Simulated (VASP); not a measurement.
# BiTe3 (P2_1/m) in VASP: single point with PBE

Aim: the single point of BiTe3 with PBE.

Everything below comes from runs of VASP 6.6.1. Logs are shortened: lines on timing, memory, paths and dates and some standing lists are left out, and cuts for length are marked.

## (1) The cell of the first run

The typed cell holds 8 atoms: a = 4.448 Å, b = 6.452 Å, c = 10.043 Å, α = 108.73°, β = 90.00°, γ = 90.00°.

## (2) Single point, PBE

The input, INCAR:

```
SYSTEM = BiTe3
ALGO = Normal
EDIFF = 1E-6
ENCUT = 500
GGA = PE
GGA_COMPAT = .FALSE.
ISIF = 2
ISMEAR = 0
LASPH = .TRUE.
LCHARG = .FALSE.
LREAL = .FALSE.
LWAVE = .FALSE.
NBANDS = 43
NELM = 120
PREC = Accurate
SIGMA = 0.2
```

The input, KPOINTS:

```
k-points
0
G
  6 4 4
  0 0 0
```

The input, POSCAR:

```
BiTe3
1.0
    0.0000000000      4.4479250958      0.0000000000
   -6.4511542119      0.0000000000      0.0730269712
    3.3323619649      0.0000000000      9.4736841532
Bi Te
2 6
Direct
    0.7500000000      0.6865448105      0.3732390632
    0.2500000000      0.3134551895      0.6267609368
    0.2500000000      0.5734908268      0.1466455970
    0.2500000000      0.0563293946      0.1116705153
    0.2500000000      0.8129209781      0.6267305743
    0.7500000000      0.4265091732      0.8533544030
    0.7500000000      0.9436706054      0.8883294847
    0.7500000000      0.1870790219      0.3732694257
```

Potentials or basis: VASP PAW PBE potentials, release 64 (Bi_d, Te).

The run is started by

```
cat potpaw_PBE.64/Bi_d/POTCAR potpaw_PBE.64/Te/POTCAR > POTCAR
mpirun -np 1 vasp_std > vasp.out
```

OUTCAR:

```text
SYSTEM = BiTe3
   EDIFF = 1E-6
   ENCUT = 500
   GGA = PE
   ISIF = 2
   ISMEAR = 0
   LASPH = .TRUE.
   LREAL = .FALSE.
   NELM = 120
   PREC = Accurate

 ion  position               nearest neighbor table
   1  0.750  0.687  0.373-   3 3.10   3 3.10   8 3.22   8 3.23   5 3.28   5 3.28
   2  0.250  0.313  0.627-   6 3.10   6 3.10   5 3.22   5 3.23   8 3.28   8 3.28
   3  0.250  0.573  0.147-   1 3.10   1 3.10   4 3.24   4 3.24   6 3.57   6 3.57
   4  0.250  0.056  0.112-   7 3.08   7 3.08   3 3.24   3 3.24   8 3.34   8 3.34
   5  0.250  0.813  0.627-   2 3.22   2 3.23   1 3.28   1 3.28   7 3.34   7 3.34
   6  0.750  0.427  0.853-   2 3.10   2 3.10   7 3.24   7 3.24   3 3.57   3 3.57
   7  0.750  0.944  0.888-   4 3.08   4 3.08   6 3.24   6 3.24   5 3.34   5 3.34
   8  0.750  0.187  0.373-   1 3.22   1 3.23   2 3.28   2 3.28   4 3.34   4 3.34

  LATTYP: Found a simple monoclinic cell.
 ALAT       =     6.4515675308
 B/A-ratio  =     0.6894332384
 C/A-ratio  =     1.5566256228
 COS(beta)  =    -0.3211209441

  Lattice vectors:

 A1 = (  -6.4511542119,   0.0000000000,   0.0730269712)
 A2 = (   0.0000000000,  -4.4479250958,   0.0000000000)
 A3 = (   3.3323619649,   0.0000000000,   9.4736841532)

Analysis of symmetry for initial positions (statically):
=====================================================================
 Subroutine PRICEL returns:
 Original cell was already a primitive cell.

 Routine SETGRP: Setting up the symmetry group for a
 simple monoclinic supercell.

 Subroutine GETGRP returns: Found  4 space group operations
 (whereof  2 operations were pure point group operations)
 out of a pool of  4 trial point group operations.

The static configuration has the point symmetry S_2 .
 The point group associated with its full space group is C_2h.

Analysis of symmetry for dynamics (positions and initial velocities):
=====================================================================
 Subroutine PRICEL returns:
 Original cell was already a primitive cell.

 Routine SETGRP: Setting up the symmetry group for a
 simple monoclinic supercell.

 Subroutine GETGRP returns: Found  4 space group operations
 (whereof  2 operations were pure point group operations)
 out of a pool of  4 trial point group operations.

The dynamic configuration has the point symmetry S_2 .
 The point group associated with its full space group is C_2h.

 Subroutine INISYM returns: Found  4 space group operations
 (whereof  2 operations are pure point group operations),
 and found     1 'primitive' translations

----------------------------------------------------------------------------------------

                                     Primitive cell

  volume of cell :     272.9227

  direct lattice vectors                    reciprocal lattice vectors
     0.000000000  4.447925096  0.000000000     0.000000000  0.224823930  0.000000000
    -6.451154212  0.000000000  0.073026971    -0.154396246  0.000000000  0.054308775
     3.332361965  0.000000000  9.473684153     0.001190148  0.000000000  0.105136922

  length of vectors
     4.447925096  6.451567531 10.042675326     0.224823930  0.163669313  0.105143658

  position of ions in fractional coordinates (direct lattice)
     0.750000000  0.686544811  0.373239063
     0.250000000  0.313455189  0.626760937
     0.250000000  0.573490827  0.146645597
     0.250000000  0.056329395  0.111670515
     0.250000000  0.812920978  0.626730574
     0.750000000  0.426509173  0.853354403
     0.750000000  0.943670605  0.888329485
     0.750000000  0.187079022  0.373269426

  ion indices of the primitive-cell ions
   primitive index   ion index
                 1           1
                 2           2
                 3           3
                 4           4
                 5           5
                 6           6
                 7           7
                 8           8

----------------------------------------------------------------------------------------

 KPOINTS: k-points

Automatic generation of k-mesh.
 Grid dimensions read from file:
 generate k-points for:    6    4    4

 Generating k-lattice:

  Cartesian coordinates                     Fractional coordinates (reciprocal lattice)
     0.000000000  0.037470655  0.000000000     0.166666667  0.000000000  0.000000000
    -0.038599062  0.000000000  0.013577194     0.000000000  0.250000000  0.000000000
     0.000297537  0.000000000  0.026284231     0.000000000  0.000000000  0.250000000

  Length of vectors
     0.037470655  0.040917328  0.026285915

  Shift w.r.t. Gamma in fractional coordinates (k-lattice)
     0.000000000  0.000000000  0.000000000

 Subroutine IBZKPT returns following result:
 ===========================================

 Found     40 irreducible k-points:

 Following reciprocal coordinates:
            Coordinates               Weight
  0.000000  0.000000  0.000000      1.000000
  0.166667  0.000000  0.000000      2.000000
  0.333333  0.000000  0.000000      2.000000
  0.500000  0.000000  0.000000      1.000000
  0.000000  0.250000 -0.000000      2.000000
  0.166667  0.250000 -0.000000      4.000000
[... 16 lines left out ...]
  0.333333  0.500000  0.250000      4.000000
  0.500000  0.500000  0.250000      2.000000
 [... further k-points ...]
   k-points           NKPTS =     40   k-points in BZ     NKDIM =     40   number of bands    NBANDS=     43
   number of dos      NEDOS =    301   number of ions     NIONS =      8
   total plane-waves  NPLWV = 122880
   dimension x,y,z NGX =    32 NGY =   48 NGZ =   80
   dimension x,y,z NGXF=    64 NGYF=   96 NGZF=  160
   ions per type =               2   6
   NGX,Y,Z   is equivalent  to a cutoff of  11.96, 12.37, 13.24 a.u.
   NGXF,Y,Z  is equivalent  to a cutoff of  23.92, 24.74, 26.49 a.u.
 SYSTEM =  BiTe3
   PREC   = accura    normal or accurate (medium, high low for compatibility)
   ISTART =      0    job   : 0-new  1-cont  2-samecut
   ICHARG =      2    charge: 1-file 2-atom 10-const
   ISPIN  =      1    spin polarized calculation?
   LNONCOLLINEAR =      F non collinear calculations
   LSORBIT =      F    spin-orbit coupling
   LASPH  =      T    aspherical Exc in radial PAW
   ENCUT  =  500.0 eV  36.75 Ry    6.06 a.u.   8.11 11.76 18.31*2*pi/ulx,y,z
   NELM   =    120;   NELMIN=  2; NELMDL= -5     # of ELM steps
   EDIFF  = 0.1E-05   stopping-criterion for ELM
   LREAL  =      F    real-space projection
   EDIFFG = 0.1E-04   stopping-criterion for IOM
   NSW    =      0    number of steps for IOM
   IBRION =     -1    ionic relax: 0-MD 1-quasi-New 2-CG
   NFREE  =      0    steps in history (QN), initial steepest desc. (CG)
   ISIF   =      2    stress and relaxation
   ISYM   =      2    0-nonsym 1-usesym 2-fastsym
   POTIM  = 0.5000    time-step for ionic-motion
   TEBEG  =    0.0;   TEEND  =   0.0 temperature during run
   PSTRESS=    0.0 pullay stress
   NELECT =      66.0000    total number of electrons
   NUPDOWN=      -1.0000    fix difference up-down
   EMIN   =  10.00;   EMAX   =-10.00  energy-range for DOS
   EFERMI =   0.00;   METHOD = LEGACY
   ISMEAR =     0;   SIGMA  =   0.20  broadening in eV -4-tet -1-fermi 0-gaus
   EFERMI_NEDOS =   21; number of points for ismear=-14 and -15
   IALGO  =     38    algorithm
   IMIX   =      4    mixing-type and parameters
     AMIX     =   0.40;   BMIX     =  1.00
     AMIX_MAG =   1.60;   BMIX_MAG =  1.00
  volume/ion in A,a.u.               =      34.12       230.22
  Fermi-wavevector in a.u.,A,eV,Ry     =   1.019944  1.927414 14.153943  1.040285
  Thomas-Fermi vector in A             =   2.153486
   LORBIT       =      0    0 simple, 1 ext, 2 COOP (PROOUT), +10 PAW based schemes
   GGA     = PE    functional components
   LHFCALC =     F    Hartree Fock is set to
   AEXX    =    0.0000 exact exchange contribution
   IVDW    =     0    specifies the selected vdW correction
   LEPSILON=     F    determine dielectric tensor
   LRPA    =     F    only Hartree local field effects (RPA)
 non-spin polarized calculation
 Gauss-broadening in eV      SIGMA  =   0.20
  energy-cutoff  :      500.00
  volume of cell :      272.92
 maximum number of plane-waves:      6958
   NGX = 17   NGY = 23   NGZ = 37

 number of electron      65.9999993 magnetization

 Free energy of the ion-electron system (eV)
  ---------------------------------------------------
  ext. energy  EPLUGINS =         0.00000000
  ---------------------------------------------------
  free energy    TOTEN  =       -27.29378633 eV

  energy without entropy =      -27.23080048  energy(sigma->0) =      -27.26229341

 E-fermi :   6.1957     XC(G=0):  -9.2333

 val. band max:        6.1557866921   @ k =   0.0000   0.2500   0.2500
 cond. band min:       6.2814673280   @ k =   0.0000   0.2500   0.2500
 fundamental gap:      0.1256806360
 Fermi energy:         6.1956722843

 k-point     1 :       0.0000    0.0000    0.0000
  band No.  band energies     occupation
      1     -17.0382      2.00000
      2     -17.0373      2.00000
      3     -17.0360      2.00000
      4     -17.0352      2.00000
      5     -17.0264      2.00000
      6     -17.0211      2.00000
[... 35 lines left out ...]
     42       9.4634      0.00000
     43      10.5109      0.00000

 k-point     2 :       0.1667    0.0000    0.0000
  band No.  band energies     occupation
      1     -17.0393      2.00000
      2     -17.0380      2.00000
      3     -17.0349      2.00000
      4     -17.0328      2.00000
      5     -17.0257      2.00000
      6     -17.0219      2.00000
[... 35 lines left out ...]
     42       9.7734      0.00000
     43       9.9044      0.00000

 k-point     3 :       0.3333    0.0000    0.0000
  band No.  band energies     occupation
      1     -17.0431      2.00000
      2     -17.0424      2.00000
      3     -17.0286      2.00000
      4     -17.0277      2.00000
      5     -17.0239      2.00000
      6     -17.0231      2.00000
[... 919 lines left out ...]
      6     -17.0227      2.00000
[... 35 lines left out ...]
     42       9.1651      0.00000
     43      11.3247      0.00000

 k-point    24 :       0.5000    0.5000    0.2500
  band No.  band energies     occupation
      1     -17.0445      2.00000
      2     -17.0445      2.00000
      3     -17.0259      2.00000
      4     -17.0259      2.00000
      5     -17.0227      2.00000
      6     -17.0227      2.00000
[... 35 lines left out ...]
     42       9.7956      0.00000
     43      11.0881      0.00000

 [... further k-points ...]
[... 5 lines left out ...]
  --------------------------------------------------------------------------------------
  -------------------------------------------------------------------------------------
  Total       -0.6401584      0.5617027      0.1629303      0.0000000      0.0000000      0.0057808
  in kB       -3.7580142      3.2974442      0.9564731      0.0000000      0.0000000      0.0339360
  external PRESSURE =       0.1653010 kB  Pullay stress =       0.0000000 kB

 VOLUME and BASIS-vectors are now :
 -----------------------------------------------------------------------------
  energy-cutoff  :      500.00
  volume of cell :      272.92
      direct lattice vectors                 reciprocal lattice vectors
     0.000000000  4.447925096  0.000000000     0.000000000  0.224823930  0.000000000
    -6.451154212  0.000000000  0.073026971    -0.154396246  0.000000000  0.054308775
     3.332361965  0.000000000  9.473684153     0.001190148  0.000000000  0.105136922

 POSITION                                       TOTAL-FORCE (eV/Angst)
 -----------------------------------------------------------------------------------
     -3.18524      3.33594      3.58609        -0.002092      0.000000      0.070249
      0.06645      1.11198      5.96063         0.002092      0.000000     -0.070249
     -3.21100      1.11198      1.43115        -0.003536      0.000000     -0.024981
      0.00874      1.11198      1.06204         0.008115      0.000000     -0.065606
     -3.15579      1.11198      5.99681        -0.002696      0.000000     -0.071537
      0.09221      3.33594      8.11556         0.003536      0.000000      0.024981
     -3.12753      3.33594      8.48467        -0.008115      0.000000      0.065606
      0.03699      3.33594      3.54990         0.002696      0.000000      0.071537
 -----------------------------------------------------------------------------------
    total drift:                               -0.000000      0.000000     -0.000000

  FREE ENERGIE OF THE ION-ELECTRON SYSTEM (eV)
  ---------------------------------------------------
  free  energy   TOTEN  =       -27.2937863333 eV

  energy  without entropy=      -27.2308004827  energy(sigma->0) =      -27.26229341
```

It took 6.5 min on 1 thread of Oxide Virtual Turin-like, shared host; peak memory 0.53 GiB.

Results:

```
Free energy            : -27.2938 eV
Pressure               : 0.0 GPa
Largest force          : 0.072 eV/Å
Band gap on the k mesh : zero (bands 33 and 34 overlap by 3.05 eV)
```

Forces in eV/Å, atoms in the order of the input:
```
Bi  -0.002  0.000  0.070
Bi   0.002  0.000 -0.070
Te  -0.004  0.000 -0.025
Te   0.008  0.000 -0.066
Te  -0.003  0.000 -0.072
Te   0.004  0.000  0.025
Te  -0.008  0.000  0.066
Te   0.003  0.000  0.072
```

Stress tensor (GPa, compression positive):
```
-0.38  0.00  0.00
 0.00  0.33  0.00
 0.00  0.00  0.10
```

Levels at points of the mesh, in eV from the Fermi level:
```csv
k point,band 30,band 31,band 32,band 33,band 34,band 35,band 36,band 37
"(0.00, 0.00, 0.00)",-1.63,-1.52,-1.45,0.95,0.96,1.11,1.67,1.95
"(0.50, 0.00, 0.00)",-2.44,-2.03,-2.03,1.76,1.76,1.90,1.90,2.88
"(0.00, 0.50, 0.00)",-1.87,-1.26,-0.93,-0.72,-0.41,-0.09,0.14,0.39
"(0.50, 0.50, 0.00)",-1.55,-1.30,-1.30,-0.67,-0.67,-0.33,-0.33,0.47
"(0.00, 0.00, 0.50)",-0.81,-0.49,-0.33,-0.17,-0.05,0.80,1.09,1.20
"(0.50, 0.00, 0.50)",-1.02,-0.77,-0.77,0.63,0.63,1.58,1.58,1.61
"(0.00, 0.50, 0.50)",-1.88,-1.26,-0.93,-0.73,-0.41,-0.09,0.14,0.41
"(0.50, 0.50, 0.50)",-1.55,-1.30,-1.30,-0.67,-0.67,-0.33,-0.33,0.48
```

Caveat: spin-orbit coupling is left out, which moves the levels of the heavy elements.

The gap in the log of VASP goes by the Fermi energy; the results here count the filled bands.